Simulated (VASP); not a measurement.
A run of VASP 6.6.1 is set up as follows.

The input INCAR:

```
SYSTEM = AlAs
  PREC = Accurate
  ENCUT = 500
  EDIFF = 1E-6
  ISMEAR = 0
  SIGMA = 0.02
  LREAL = .False.
  LASPH = .True.
  NELM = 120
  ALGO = Normal
  ISIF = 2
  LWAVE = .False.
  LCHARG = .False.
  GGA = CA
  NBANDS = 11
  GGA_COMPAT = .False.
```

File KPOINTS:

```
regular mesh
0
Gamma
  8 8 8
  0 0 0
```

Contents of POSCAR:

```
AlAs
1.0
    0.0000000000      2.8145100563      2.8145100563
    2.8145100563      0.0000000000      2.8145100563
    2.8145100563      2.8145100563      0.0000000000
Al As
1 1
Direct
    0.0000000000      0.0000000000      0.0000000000
    0.2500000000      0.2500000000      0.2500000000
```

Potentials or basis: VASP PAW LDA potentials, release 64 (Al, As).

Command:

```sh
$ cat potpaw_LDA.64/Al/POTCAR potpaw_LDA.64/As/POTCAR > POTCAR
$ mpirun -np 1 vasp_std > vasp.out
```

Question: What does it give for the pressure?

Answer: 0.4 GPa.

Question: Estimate the band gap on the k mesh.

Answer: 1.31 eV (least direct gap 2.02 eV).

A k mesh can miss the band edges.

Time and hardware: the LDA single point behind this (2 atoms in its input) took 21 s of wall time on one MPI rank of Intel Xeon 8259CL. The host was shared with other jobs, which can slow a run.
